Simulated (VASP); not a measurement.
Here is a VASP 6.6.1 calculation.

INCAR

```
PREC = Accurate
ENCUT = 500
EDIFF = 1E-6
ISMEAR = 0
SIGMA = 0.01
LREAL = F
LASPH = T
NELM = 120
ALGO = Normal
ISIF = 2
LWAVE = F
LCHARG = T
GGA = PE
LELF = T
LVHAR = T
NBANDS = 15
GGA_COMPAT = F
```

The input KPOINTS:

```
regular mesh
0
Gamma
  4 4 4
```

The input POSCAR:

```
CsCl
1.0
    0.0000000000      3.5020953315      3.5020953315
    3.5742384953      0.0000000000      3.5020953315
    3.5742384953      3.5020953315      0.0000000000
Cs Cl
1 1
Direct
    0.0000000000      0.0000000000      0.0000000000
    0.5000000000      0.5000000000      0.5000000000
```

Potentials or basis: VASP PAW PBE potentials, release 64 (Cs_sv, Cl).

Run with:

```bash
$ cat potpaw_PBE.64/Cs_sv/POTCAR potpaw_PBE.64/Cl/POTCAR > POTCAR
$ mpirun -np 1 vasp_std > vasp.out
```

Problem. What does it give for the pressure?

Solution. 0.2 GPa.

Problem. Predict the band gap on the k mesh.

Solution. 4.84 eV (least direct gap 4.86 eV).

Stress tensor (GPa, compression positive):
```
-0.16  0.00  0.00
 0.00  0.31  0.00
 0.00  0.00  0.31
```

Caveat: the cell differs from its parent crystal (uniaxial x strain +2.1%); spin-orbit coupling is left out, which moves the levels of the heavy elements. A k mesh can miss the band edges.

Run time: the PBE single point behind this (2 atoms in its input) took 15 s (wall time) on one MPI rank of Intel Xeon Platinum 8259CL (Skylake/Cascade Lake). The host was shared with other jobs.
